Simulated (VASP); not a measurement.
Input of a VASP 6.6.1 run:

INCAR

```
SYSTEM = TePtW5
  PREC = Accurate
  ENCUT = 500
  EDIFF = 1E-6
  ISMEAR = 0
  SIGMA = 0.2
  LREAL = .FALSE.
  LASPH = .TRUE.
  NELM = 120
  ALGO = Normal
  ISIF = 2
  LWAVE = .FALSE.
  LCHARG = .FALSE.
  GGA = PE
  NBANDS = 52
  GGA_COMPAT = .FALSE.
```

The input KPOINTS:

```
Automatic mesh
0
G
  3 3 3
  0 0 0
```

The input POSCAR:

```
TePtW5
1.0
    2.7298161155      1.5760600691      4.8669517284
   -2.7298161155      1.5760600691      4.8669517284
    0.0000000000     -3.1521201383      4.8669517284
Te Pt W
1 1 5
Direct
    0.0000000000      0.0000000000      0.0000000000
    0.5000000000      0.5000000000      0.5000000000
    0.8190600956      0.8190600956      0.8190600956
    0.1809399044      0.1809399044      0.1809399044
    0.5000000000      0.5000000000      0.0000000000
    0.0000000000      0.5000000000      0.5000000000
    0.5000000000      0.0000000000      0.5000000000
```

Potentials or basis: VASP PAW PBE potentials, release 64 (Te, Pt, W_sv).

The run is started by

```bash
$ cat potpaw_PBE.64/Te/POTCAR potpaw_PBE.64/Pt/POTCAR potpaw_PBE.64/W_sv/POTCAR > POTCAR
$ mpirun -np 1 vasp_std > vasp.out
```

Question: Estimate the pressure.

Answer: 0.2 GPa.

Question: What does it give for the band gap on the k mesh?

Answer: Zero (bands 43 and 44 overlap by 0.11 eV).

Forces in eV/Å, atoms in the order of the input:
```
Te   0.000  0.000  0.000
Pt   0.000  0.000  0.000
W    0.000  0.000  0.053
W    0.000  0.000 -0.053
W    0.000  0.000  0.000
W    0.000  0.000  0.000
W    0.000  0.000  0.000
```

Caveat: the k points lie up to 0.47 Å⁻¹ apart; spin-orbit coupling is left out, which moves the levels of the heavy elements.

Cost: the PBE single point behind this (7 atoms in its input) took 70 s (wall time) on one MPI rank of Intel Xeon (Emerald Rapids). The host was shared with other jobs.
